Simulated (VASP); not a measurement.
# InAs in VASP: further runs

Runs on InAs. Level: PBE+D3(BJ). Tasks: single point.

All numbers are computed with VASP 6.6.1; they aren't measurements. Logs are shortened: lines on timing, memory, paths and dates and some standing lists are left out, and cuts for length are marked.

## 1. The cell of the first run

The cell holds a slab with vacuum, 2 atoms: a = 4.286 Å, b = 4.286 Å, c = 28.000 Å, α = 90.00°, β = 90.00°, γ = 120.00°.

## 2. Single point, PBE+D3(BJ)

INCAR

```
SYSTEM = InAs
PREC     = Accurate       ! precision mode
ENCUT    = 400            ! plane-wave cutoff, eV
EDIFF    = 1E-6           ! SCF threshold, eV
ISMEAR   = 0              ! smearing method
SIGMA    = 0.01           ! smearing width, eV
LREAL    = .False.        ! projectors in reciprocal space
LASPH    = .True.         ! aspherical terms in the spheres
NELM     = 120            ! most SCF steps
ALGO     = Normal         ! electronic algorithm
ISIF     = 2              ! what is computed and relaxed
LWAVE    = .False.        ! write WAVECAR
LCHARG   = .False.        ! write CHGCAR
LDIPOL   = .True.       
IDIPOL   = 3            
DIPOL    = 0.5 0.5 0.500
GGA      = PE             ! functional
IVDW     = 12             ! dispersion correction
NBANDS   = 16             ! bands
GGA_COMPAT= .False.      
NELMDL   = -8
```

KPOINTS

```
Automatic mesh
0
Gamma
  9 9 1
  0 0 0
```

POSCAR

```
InAs
1.0
    4.2860000000      0.0000000000      0.0000000000
   -2.1430000000      3.7117848806      0.0000000000
    0.0000000000      0.0000000000     28.0000000000
In As
1 1
Direct
    0.3333333333      0.6666666667      0.5179285714
    0.6666666667      0.3333333333      0.4820714286
```

Potentials or basis: VASP PAW PBE potentials, release 64 (In_d, As).

On the command line:

```console
$ cat potpaw_PBE.64/In_d/POTCAR potpaw_PBE.64/As/POTCAR > POTCAR
$ mpirun -np 1 vasp_std > vasp.out
```

OUTCAR:

```text
SYSTEM = InAs
   PREC = Accurate
   ENCUT = 400
   EDIFF = 1E-6
   ISMEAR = 0
   LREAL = .False.
   LASPH = .True.
   NELM = 120
   ISIF = 2
   GGA = PE
   IVDW = 12
   NELMDL = -8
 IVDW          = 12

 ion  position               nearest neighbor table
   1  0.333  0.667  0.518-   2 2.67   2 2.67   2 2.67
   2  0.667  0.333  0.482-   1 2.67   1 2.67   1 2.67

  LATTYP: Found a hexagonal cell.
 ALAT       =     4.2860000000
 C/A-ratio  =     6.5328978068

  Lattice vectors:

 A1 = (   4.2860000000,   0.0000000000,   0.0000000000)
 A2 = (  -2.1430000000,   3.7117848806,   0.0000000000)
 A3 = (   0.0000000000,   0.0000000000,  28.0000000000)

Analysis of symmetry for initial positions (statically):
=====================================================================
 Subroutine PRICEL returns:
 Original cell was already a primitive cell.

 Routine SETGRP: Setting up the symmetry group for a
 hexagonal supercell.

 Subroutine GETGRP returns: Found  6 space group operations
 (whereof  6 operations were pure point group operations)
 out of a pool of 24 trial point group operations.

The static configuration has the point symmetry C_3v.

Analysis of symmetry for dynamics (positions and initial velocities):
=====================================================================
 Subroutine PRICEL returns:
 Original cell was already a primitive cell.

 Routine SETGRP: Setting up the symmetry group for a
 hexagonal supercell.

 Subroutine GETGRP returns: Found  6 space group operations
 (whereof  6 operations were pure point group operations)
 out of a pool of 24 trial point group operations.

The dynamic configuration has the point symmetry C_3v.

 Subroutine INISYM returns: Found  6 space group operations
 (whereof  6 operations are pure point group operations),
 and found     1 'primitive' translations

----------------------------------------------------------------------------------------

                                     Primitive cell

  volume of cell :     445.4439

  direct lattice vectors                    reciprocal lattice vectors
     4.286000000  0.000000000  0.000000000     0.233317779  0.134706082  0.000000000
    -2.143000000  3.711784881  0.000000000     0.000000000  0.269412165  0.000000000
     0.000000000  0.000000000 28.000000000     0.000000000  0.000000000  0.035714286

  length of vectors
     4.286000000  4.286000000 28.000000000     0.269412165  0.269412165  0.035714286

  position of ions in fractional coordinates (direct lattice)
     0.333333333  0.666666667  0.517928571
     0.666666667  0.333333333  0.482071429

  ion indices of the primitive-cell ions
   primitive index   ion index
                 1           1
                 2           2

----------------------------------------------------------------------------------------

 KPOINTS: Automatic mesh

Automatic generation of k-mesh.
 Grid dimensions read from file:
 generate k-points for:    9    9    1

 Generating k-lattice:

  Cartesian coordinates                     Fractional coordinates (reciprocal lattice)
     0.025924198  0.014967342  0.000000000     0.111111111  0.000000000  0.000000000
     0.000000000  0.029934685  0.000000000     0.000000000  0.111111111  0.000000000
     0.000000000  0.000000000  0.035714286     0.000000000  0.000000000  1.000000000

  Length of vectors
     0.029934685  0.029934685  0.035714286

  Shift w.r.t. Gamma in fractional coordinates (k-lattice)
     0.000000000  0.000000000  0.000000000

 Subroutine IBZKPT returns following result:
 ===========================================

 Found     12 irreducible k-points:

 Following reciprocal coordinates:
            Coordinates               Weight
  0.000000  0.000000  0.000000      1.000000
  0.111111 -0.000000  0.000000      6.000000
  0.222222  0.000000  0.000000      6.000000
  0.333333  0.000000  0.000000      6.000000
  0.444444  0.000000  0.000000      6.000000
  0.111111  0.111111  0.000000      6.000000
  0.222222  0.111111  0.000000     12.000000
  0.333333  0.111111  0.000000     12.000000
  0.444444  0.111111  0.000000      6.000000
  0.222222  0.222222  0.000000      6.000000
  0.333333  0.222222  0.000000     12.000000
  0.333333  0.333333  0.000000      2.000000
   k-points           NKPTS =     12   k-points in BZ     NKDIM =     12   number of bands    NBANDS=     16
   number of dos      NEDOS =    301   number of ions     NIONS =      2
   total plane-waves  NPLWV = 150528
   dimension x,y,z NGX =    28 NGY =   28 NGZ =  192
   dimension x,y,z NGXF=    56 NGYF=   56 NGZF=  384
   ions per type =               1   1
   NGX,Y,Z   is equivalent  to a cutoff of  10.86, 10.86, 11.40 a.u.
   NGXF,Y,Z  is equivalent  to a cutoff of  21.72, 21.72, 22.80 a.u.
 SYSTEM =  InAs
   PREC   = accura    normal or accurate (medium, high low for compatibility)
   ISTART =      0    job   : 0-new  1-cont  2-samecut
   ICHARG =      2    charge: 1-file 2-atom 10-const
   ISPIN  =      1    spin polarized calculation?
   LNONCOLLINEAR =      F non collinear calculations
   LSORBIT =      F    spin-orbit coupling
   LASPH  =      T    aspherical Exc in radial PAW
   ENCUT  =  400.0 eV  29.40 Ry    5.42 a.u.   6.99  6.99 45.66*2*pi/ulx,y,z
   NELM   =    120;   NELMIN=  2; NELMDL= -8     # of ELM steps
   EDIFF  = 0.1E-05   stopping-criterion for ELM
   LREAL  =      F    real-space projection
   EDIFFG = 0.1E-04   stopping-criterion for IOM
   NSW    =      0    number of steps for IOM
   IBRION =     -1    ionic relax: 0-MD 1-quasi-New 2-CG
   NFREE  =      0    steps in history (QN), initial steepest desc. (CG)
   ISIF   =      2    stress and relaxation
   ISYM   =      2    0-nonsym 1-usesym 2-fastsym
   POTIM  = 0.5000    time-step for ionic-motion
   TEBEG  =    0.0;   TEEND  =   0.0 temperature during run
   PSTRESS=    0.0 pullay stress
   NELECT =      18.0000    total number of electrons
   NUPDOWN=      -1.0000    fix difference up-down
   EMIN   =  10.00;   EMAX   =-10.00  energy-range for DOS
   EFERMI =   0.00;   METHOD = LEGACY
   ISMEAR =     0;   SIGMA  =   0.01  broadening in eV -4-tet -1-fermi 0-gaus
   EFERMI_NEDOS =   21; number of points for ismear=-14 and -15
   IALGO  =     38    algorithm
   IMIX   =      4    mixing-type and parameters
     AMIX     =   0.40;   BMIX     =  1.00
     AMIX_MAG =   1.60;   BMIX_MAG =  1.00
  volume/ion in A,a.u.               =     222.72      1503.00
  Fermi-wavevector in a.u.,A,eV,Ry     =   0.561782  1.061614  4.293989  0.315599
  Thomas-Fermi vector in A             =   1.598225
   LORBIT       =      0    0 simple, 1 ext, 2 COOP (PROOUT), +10 PAW based schemes
   GGA     = PE    functional components
   LHFCALC =     F    Hartree Fock is set to
   AEXX    =    0.0000 exact exchange contribution
   IVDW    =    12    specifies the selected vdW correction
   LEPSILON=     F    determine dielectric tensor
   LRPA    =     F    only Hartree local field effects (RPA)
 non-spin polarized calculation
 Gauss-broadening in eV      SIGMA  =   0.01
  energy-cutoff  :      400.00
  volume of cell :      445.44
 maximum number of plane-waves:      8149
 NGX is ok and might be reduce to    28
   NGX = 13   NGY = 13   NGZ = 91

 dipolmoment           0.000000      0.000000      0.000007 electrons x Angstroem

 number of electron      17.9999988 magnetization

 dipolmoment           0.000000      0.000000     -0.120639 electrons x Angstroem

 Free energy of the ion-electron system (eV)
  ---------------------------------------------------
  ext. energy  EPLUGINS =         0.00000000
  ---------------------------------------------------
  free energy    TOTEN  =        -6.75968213 eV

  energy without entropy =       -6.75968213  energy(sigma->0) =       -6.75968213

 E-fermi :  -3.1893     XC(G=0):  -1.6360

 val. band max:       -3.2376022701   @ k =   0.0000   0.0000   0.0000
 cond. band min:      -2.4556671378   @ k =   0.3333   0.3333   0.0000
 fundamental gap:      0.7819351322
 Fermi energy:        -3.1893178236

 k-point     1 :       0.0000    0.0000    0.0000
  band No.  band energies     occupation
      1     -17.5555      2.00000
      2     -17.4849      2.00000
      3     -17.4849      2.00000
      4     -17.3715      2.00000
      5     -17.3715      2.00000
      6     -13.8602      2.00000
[... 8 lines left out ...]
     15       1.5596      0.00000
     16       1.5596      0.00000

 k-point     2 :       0.1111   -0.0000    0.0000
  band No.  band energies     occupation
      1     -17.5542      2.00000
      2     -17.4910      2.00000
      3     -17.4849      2.00000
      4     -17.3741      2.00000
      5     -17.3664      2.00000
      6     -13.7635      2.00000
[... 8 lines left out ...]
     15       1.6949      0.00000
     16       1.8896      0.00000

 k-point     3 :       0.2222    0.0000    0.0000
  band No.  band energies     occupation
      1     -17.5561      2.00000
      2     -17.5014      2.00000
      3     -17.4851      2.00000
      4     -17.3800      2.00000
      5     -17.3528      2.00000
      6     -13.4945      2.00000
[... 8 lines left out ...]
     15       2.0704      0.00000
     16       2.3217      0.00000

 k-point     4 :       0.3333    0.0000    0.0000
  band No.  band energies     occupation
      1     -17.5686      2.00000
      2     -17.5031      2.00000
      3     -17.4858      2.00000
      4     -17.3859      2.00000
      5     -17.3369      2.00000
      6     -13.1292      2.00000
[... 8 lines left out ...]
     15       2.6841      0.00000
     16       2.9721      0.00000
[... 96 lines left out ...]
 k-point    10 :       0.2222    0.2222    0.0000
  band No.  band energies     occupation
      1     -17.5710      2.00000
      2     -17.5016      2.00000
      3     -17.4896      2.00000
      4     -17.3828      2.00000
      5     -17.3375      2.00000
      6     -12.9466      2.00000
[... 8 lines left out ...]
     15       2.4686      0.00000
     16       3.0873      0.00000

 k-point    11 :       0.3333    0.2222    0.0000
  band No.  band energies     occupation
      1     -17.5777      2.00000
      2     -17.4982      2.00000
      3     -17.4924      2.00000
      4     -17.3820      2.00000
      5     -17.3345      2.00000
      6     -12.7060      2.00000
[... 8 lines left out ...]
     15       3.2890      0.00000
     16       3.4973      0.00000

 k-point    12 :       0.3333    0.3333    0.0000
  band No.  band energies     occupation
      1     -17.5782      2.00000
      2     -17.4967      2.00000
      3     -17.4947      2.00000
      4     -17.3789      2.00000
      5     -17.3372      2.00000
      6     -12.6174      2.00000
[... 8 lines left out ...]
     15       3.5881      0.00000
     16       3.9125      0.00000

------------------------ aborting loop because EDIFF is reached ----------------------------------------

 vacuum level on the upper side and lower side of the slab       (xc-potential included)        -0.678         0.665

 Edisp (eV)   -0.27115

 E8    (eV) :    -0.1337

  FORCE on cell =-STRESS in cart. coord.  units (eV):
  Direction    XX          YY          ZZ          XY          YZ          ZX
  --------------------------------------------------------------------------------------
  -------------------------------------------------------------------------------------
  Total      -0.51727    -0.51727    -1.02934    -0.00000     0.00000    -0.00000
  in kB      -1.86052    -1.86052    -3.70233    -0.00000     0.00000    -0.00000
  external pressure =       -2.47 kB  Pullay stress =        0.00 kB

 VOLUME and BASIS-vectors are now :
 -----------------------------------------------------------------------------
  energy-cutoff  :      400.00
  volume of cell :      445.44
      direct lattice vectors                 reciprocal lattice vectors
     4.286000000  0.000000000  0.000000000     0.233317779  0.134706082  0.000000000
    -2.143000000  3.711784881  0.000000000     0.000000000  0.269412165  0.000000000
     0.000000000  0.000000000 28.000000000     0.000000000  0.000000000  0.035714286

 POSITION                                       TOTAL-FORCE (eV/Angst)
 -----------------------------------------------------------------------------------
     -0.00000      2.47452     14.50200         0.000000      0.000000     -1.007902
      2.14300      1.23726     13.49800         0.000000      0.000000      1.007902
 -----------------------------------------------------------------------------------
    total drift:                                0.000001      0.000000     -0.001101

  FREE ENERGIE OF THE ION-ELECTRON SYSTEM (eV)
  ---------------------------------------------------
  free  energy   TOTEN  =        -7.0308333595 eV

  energy  without entropy=       -7.0308333595  energy(sigma->0) =       -7.03083336

 vacuum level on the upper side and lower side of the slab         0.384         1.757
```

It took 61 s on 1 thread of Intel Xeon 6975P-C (Granite Rapids), shared host; peak memory 0.39 GiB.

Results:

- Free energy: -7.0308 eV
- Largest force: 1.008 eV/Å
- Band gap on the k mesh: 0.78 eV (least direct gap 0.94 eV)
- Dispersion energy per atom: -0.136 eV

Forces on the atoms (eV/Å):
```
In   0.000  0.000 -1.008
As   0.000  0.000  1.008
```

Levels at points of the mesh, in eV from the valence-band top:
| k point | band 5 | band 6 | band 7 | band 8 | band 9 | band 10 | band 11 | band 12 | band 13 | band 14 |
| --- | --- | --- | --- | --- | --- | --- | --- | --- | --- | --- |
| (0.00, 0.00, 0.00) | -14.13 | -10.62 | -3.34 | 0.00 | 0.00 | 0.94 | 2.14 | 3.70 | 4.17 | 4.76 |

Caveat: spin-orbit coupling is left out, which moves the levels of the heavy elements.

## 3. Single point, PBE+D3(BJ)

This run uses another cell than the first one.

INCAR

```
  PREC = Accurate
  ENCUT = 400
  EDIFF = 1E-6
  ISMEAR = 0
  SIGMA = 0.01
  LREAL = F
  LASPH = T
  NELM = 120
  ALGO = Normal
  ISIF = 2
  LWAVE = F
  LCHARG = F
  LDIPOL = T
  IDIPOL = 3
  DIPOL = 0.5 0.5 0.500
  GGA = PE
  IVDW = 12
  NBANDS = 16
  GGA_COMPAT = F
  NELMDL = -8
```

KPOINTS

```
regular mesh
0
Gamma
  9 9 1
```

POSCAR

```
InAs
1.0
    4.3420000000      0.0000000000      0.0000000000
   -2.1710000000      3.7602823032      0.0000000000
    0.0000000000      0.0000000000     28.0000000000
In As
1 1
Direct
    0.3333333333      0.6666666667      0.5051250000
    0.6666666667      0.3333333333      0.4948750000
```

Potentials or basis: VASP PAW PBE potentials, release 64 (In_d, As).

On the command line:

```console
$ cat potpaw_PBE.64/In_d/POTCAR potpaw_PBE.64/As/POTCAR > POTCAR
$ mpirun -np 1 vasp_std > vasp.out
```

OUTCAR:

```text
PREC = Accurate
   ENCUT = 400
   EDIFF = 1E-6
   ISMEAR = 0
   LREAL = F
   LASPH = T
   NELM = 120
   ISIF = 2
   GGA = PE
   IVDW = 12
   NELMDL = -8
 IVDW          = 12

 ion  position               nearest neighbor table
   1  0.333  0.667  0.505-   2 2.52   2 2.52   2 2.52
   2  0.667  0.333  0.495-   1 2.52   1 2.52   1 2.52

  LATTYP: Found a hexagonal cell.
 ALAT       =     4.3420000000
 C/A-ratio  =     6.4486411792

  Lattice vectors:

 A1 = (   4.3420000000,   0.0000000000,   0.0000000000)
[... 406 lines left out ...]

 Edisp (eV)   -0.26731

 E8    (eV) :    -0.1318

  FORCE on cell =-STRESS in cart. coord.  units (eV):
  Direction    XX          YY          ZZ          XY          YZ          ZX
  --------------------------------------------------------------------------------------
  -------------------------------------------------------------------------------------
  Total       1.01210     1.01210     0.08471     0.00000     0.00000     0.00000
  in kB       3.54704     3.54704     0.29689     0.00000     0.00000     0.00000
  external pressure =        2.46 kB  Pullay stress =        0.00 kB

 VOLUME and BASIS-vectors are now :
 -----------------------------------------------------------------------------
  energy-cutoff  :      400.00
  volume of cell :      457.16
      direct lattice vectors                 reciprocal lattice vectors
     4.342000000  0.000000000  0.000000000     0.230308614  0.132968740  0.000000000
    -2.171000000  3.760282303  0.000000000     0.000000000  0.265937480  0.000000000
     0.000000000  0.000000000 28.000000000     0.000000000  0.000000000  0.035714286

 POSITION                                       TOTAL-FORCE (eV/Angst)
 -----------------------------------------------------------------------------------
     -0.00000      2.50685     14.14350        -0.000000      0.000000      0.367967
      2.17100      1.25343     13.85650         0.000000     -0.000000     -0.367967
 -----------------------------------------------------------------------------------
    total drift:                               -0.000001      0.000001     -0.000115

  FREE ENERGIE OF THE ION-ELECTRON SYSTEM (eV)
  ---------------------------------------------------
  free  energy   TOTEN  =        -7.0725444774 eV

  energy  without entropy=       -7.0723957649  energy(sigma->0) =       -7.07247012

 vacuum level on the upper side and lower side of the slab         0.900         1.328
```

stdout:

```text
POSCAR found type information on POSCAR InAs
 POSCAR found :  2 types and       2 ions
 scaLAPACK will be used
 LDA part: xc-table for (Slater+PW92), standard interpolation
 POSCAR, INCAR and KPOINTS ok, starting setup
 FFT: planning ... GRIDC
 FFT: planning ... GRID_SOFT
 FFT: planning ... GRID
 WAVECAR not read
 entering main loop
```

It took 67 s on 1 thread of Intel Xeon 6975P-C (Granite Rapids), shared host; peak memory 0.41 GiB.

Results:

```
Free energy                : -7.0725 eV
Largest force              : 0.368 eV/Å
Band gap on the k mesh     : 0.01 eV (least direct gap 0.51 eV)
Dispersion energy per atom : -0.134 eV
```

Forces in eV/Å, atoms in the order of the input:
```
In   0.000  0.000  0.368
As   0.000  0.000 -0.368
```

Caveat: spin-orbit coupling is left out, which moves the levels of the heavy elements.

## 4. Single point, PBE+D3(BJ)

This run uses another cell than the first one.

INCAR

```
PREC     = Accurate       # precision mode
ENCUT    = 400            # plane-wave cutoff, eV
EDIFF    = 1E-6           # SCF threshold, eV
ISMEAR   = 0              # smearing method
SIGMA    = 0.01           # smearing width, eV
LREAL    = False          # projectors in reciprocal space
LASPH    = True           # aspherical terms in the spheres
NELM     = 120            # most SCF steps
ALGO     = Normal         # electronic algorithm
ISIF     = 2              # what is computed and relaxed
LWAVE    = False          # write WAVECAR
LCHARG   = False          # write CHGCAR
LDIPOL   = True         
IDIPOL   = 3            
DIPOL    = 0.5 0.5 0.500
GGA      = PE             # functional
IVDW     = 12             # dispersion correction
NBANDS   = 16             # bands
GGA_COMPAT= False        
NELMDL   = -8
```

KPOINTS

```
Automatic mesh
0
Gamma
  9 9 1
```

POSCAR

```
InAs
1.0
    4.3420000000      0.0000000000      0.0000000000
   -2.1710000000      3.7602823032      0.0000000000
    0.0000000000      0.0000000000     28.0000000000
In As
1 1
Direct
    0.3333333333      0.6666666667      0.5102500000
    0.6666666667      0.3333333333      0.4897500000
```

On the command line:

```console
$ cat potpaw_PBE.64/In_d/POTCAR potpaw_PBE.64/As/POTCAR > POTCAR
$ mpirun -np 1 vasp_std > vasp.out
```

Run time: 71 s. Hardware: 1 thread of Intel Xeon 6975P-C (Granite Rapids), shared host; peak memory 0.41 GiB.

Results (log left out):

```
Free energy                : -7.1718 eV
Largest force              : 0.198 eV/Å
Band gap on the k mesh     : 0.64 eV (least direct gap 0.76 eV)
Dispersion energy per atom : -0.133 eV
```

Forces in eV/Å, atoms in the order of the input:
```
In   0.000  0.000  0.198
As   0.000  0.000 -0.198
```

Levels at points of the mesh, in eV from the valence-band top:
```
           k point  band 5  band 6  band 7  band 8  band 9  band 10  band 11  band 12  band 13  band 14
(0.00, 0.00, 0.00)  -13.97  -10.48   -2.14   -0.12   -0.12     0.64     3.38     4.72     4.92     4.92
```

Caveat: spin-orbit coupling is left out, which moves the levels of the heavy elements.

(Part 1 of 2 ends here.)
